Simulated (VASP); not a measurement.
Here is a VASP 6.6.1 calculation.

The input INCAR:

```
SYSTEM = Cr
  PREC = Accurate
  ENCUT = 520
  EDIFF = 1E-7
  ISMEAR = 0
  SIGMA = 0.1
  LREAL = .False.
  LASPH = .True.
  NELM = 100
  ALGO = Fast
  ISIF = 2
  LWAVE = .False.
  LCHARG = .False.
  GGA = PE
  NBANDS = 32
```

The input KPOINTS:

```
Automatic mesh
0
Gamma
  4 4 4
  0 0 0
```

The input POSCAR:

```
Cr
1.0
    3.6269771480      0.0000000000      0.0000000000
    0.0000000000      3.6269771480      0.0000000000
    0.0000000000      0.0000000000      3.6269771480
Cr
4
Direct
    0.0000603379      0.0000603379      0.0000603379
    0.4999396621      0.9999396621      0.5000603379
    0.5000603379      0.4999396621      0.9999396621
    0.9999396621      0.5000603379      0.4999396621
```

Potentials or basis: VASP PAW PBE potentials, release 64 (Cr_pv).

Command:

```sh
$ cat potpaw_PBE.64/Cr_pv/POTCAR > POTCAR
$ mpirun -np 1 vasp_std > vasp.out
```

Q: Estimate the pressure.

A: -0.4 GPa.

Q: Estimate the band gap on the k mesh.

A: Zero (band 24 reaches 11.56 eV, above the bottom of band 25 at 10.07 eV).

Caveat: the k points lie up to 0.43 Å⁻¹ apart; the run has no spin polarisation. Spin polarisation is off, so any magnetic state and its effect on volume and gap are missing.

Run time: the PBE single point behind this (4 atoms in its input) took 37 s on one MPI rank of Intel Xeon Platinum 8488C (Sapphire Rapids). The host was shared with other jobs.
